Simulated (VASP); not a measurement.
**Al7P8 (a cell with a defect): single point with PBEsol**

The system is Al7P8 (a cell with a defect).

```
Al P
1.0
    -3.86169    0.00000   -6.33963
    -3.86169    0.00000    6.33963
     3.86169    6.68864    0.00000
Al P
7 8
Direct
  0.19525 0.16662 0.30097
  0.67871 0.66438 0.86704
  0.05421 0.07160 0.71447
  0.11402 0.60698 0.18574
  0.57507 0.10805 0.17793
  0.07783 0.57681 0.66963
  0.56432 0.08071 0.66591
  0.51124 0.87565 0.34960
  0.99243 0.35302 0.33465
  0.48277 0.85413 0.84783
  0.96633 0.34110 0.83332
  0.91556 0.78194 0.19997
  0.37704 0.27022 0.10623
  0.83089 0.69268 0.63417
  0.37269 0.26440 0.65422
```

```json
{"Program": "VASP 6.6.1", "Task": "single point", "Functional": "PBEsol", "Potentials or basis": "VASP PAW PBE potentials, release 64 (Al, P)", "Cutoff": "400 eV", "k mesh": "4 × 4 × 4", "Occupations": "gaussian, width 0.05 eV", "Spin": "no spin polarisation", "Dipole correction": "no", "Charge": "-3", "Further INCAR settings": "ALGO = Normal; EDIFF = 1e-06; NBANDS = 44; NELECT = 64.0"}
```

The largest force is 1.704 eV/Å.

Forces on the atoms (eV/Å):
```
Al   0.150 -0.134  0.063
Al  -0.088 -0.040 -0.034
Al  -0.195  1.623 -0.480
Al  -0.013 -0.047  0.112
Al   0.047 -0.081  0.008
Al  -0.022 -0.052  0.038
Al   0.014 -0.115 -0.068
P    0.076 -0.159  0.062
P    0.005 -0.070  0.072
P   -0.002 -0.070 -0.001
P   -0.003 -0.006  0.071
P    0.076 -0.179  0.028
P    0.119 -0.288  0.093
P   -0.041 -0.269  0.073
P   -0.121 -0.112 -0.038
```

Levels at points of the mesh, in eV from the Fermi level:
| k point | band 30 | band 31 | band 32 | band 33 | band 34 | band 35 |
| --- | --- | --- | --- | --- | --- | --- |
| (0.00, 0.00, 0.00) | -0.85 | -0.62 | -0.24 | 0.31 | 0.69 | 1.06 |
| (0.50, 0.00, 0.00) | -1.38 | -0.95 | -0.83 | 0.98 | 1.40 | 1.75 |
| (0.00, 0.50, 0.50) | -1.69 | -1.03 | -0.45 | 1.10 | 1.17 | 1.86 |
| (0.00, 0.50, 0.00) | -1.26 | -1.14 | -0.78 | 1.15 | 1.48 | 1.82 |
| (0.50, 0.00, 0.50) | -1.72 | -1.11 | -0.37 | 1.05 | 1.46 | 1.66 |
| (0.50, 0.50, 0.00) | -1.43 | -0.80 | -0.45 | 0.67 | 0.82 | 0.86 |
| (0.00, 0.00, 0.50) | -1.65 | -0.95 | -0.44 | 0.92 | 1.45 | 1.77 |
| (0.50, 0.50, 0.50) | -1.92 | -1.59 | -0.69 | 0.90 | 1.27 | 1.45 |

Run time: 4.8 min on 1 thread of Oxide Virtual Turin-like Processor, on a shared host, peak memory 0.42 GiB.

Caveat: the cell carries a net charge on a neutralising background, which shifts energy and pressure; the cell is charged against a uniform background, so pressure and absolute levels hang on convention; the PAW data sets were made with another functional, which shifts forces and pressure a little.
